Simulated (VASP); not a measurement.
A run of VASP 6.6.1 is set up as follows.

File INCAR:

```
PREC     = Accurate       # precision mode
ENCUT    = 600            # plane-wave cutoff, eV
EDIFF    = 1E-6           # SCF threshold, eV
ISMEAR   = -1             # smearing method
SIGMA    = 0.02           # smearing width, eV
LREAL    = False          # projectors in reciprocal space
LASPH    = True           # aspherical terms in the spheres
NELM     = 120            # most SCF steps
ALGO     = Normal         # electronic algorithm
ISIF     = 2              # what is computed and relaxed
LWAVE    = False          # write WAVECAR
LCHARG   = False          # write CHGCAR
GGA      = PS             # functional
NBANDS   = 26             # bands
GGA_COMPAT= False
```

KPOINTS

```
Automatic mesh
0
Gamma
  6 6 6
```

Contents of POSCAR:

```
CuI
1.0
    2.0775000000      1.1994450000      6.8266670000
   -2.0775000000      1.1994450000      6.8266670000
    0.0000000000     -2.3988900000      6.8266670000
Cu I
2 2
Direct
    0.1293000000      0.1293000000      0.1293000000
    0.8707000000      0.8707000000      0.8707000000
    0.0000000000      0.0000000000      0.0000000000
    0.5000000000      0.5000000000      0.5000000000
```

Potentials or basis: VASP PAW PBE potentials, release 64 (Cu, I).

Run with:

```bash
$ cat potpaw_PBE.64/Cu/POTCAR potpaw_PBE.64/I/POTCAR > POTCAR
$ mpirun -np 1 vasp_std > vasp.out
```

Problem. What does it give for the band gap on the k mesh?

Solution. Zero (bands 18 and 19 overlap by 0.09 eV).

Problem. Predict the largest force.

Solution. 0.945 eV/Å.

Problem. Predict the pressure.

Solution. 3.6 GPa.

Stress tensor (GPa, compression positive):
```
 7.08  0.00  0.00
 0.00  7.08  0.00
 0.00  0.00 -3.48
```

Caveat: the stress differs along the axes, from -3 to 7 GPa; semilocal functionals underestimate gaps, and a narrow one can read as zero; the PAW data sets were made with another functional, which shifts forces and pressure a little; spin-orbit coupling is left out, which moves the levels of the heavy elements.

Time and hardware: the PBEsol single point behind this (4 atoms in its input) needed 5 min (wall time) on one MPI rank of AMD EPYC 7R43 (Zen 3). The host was shared with other jobs.
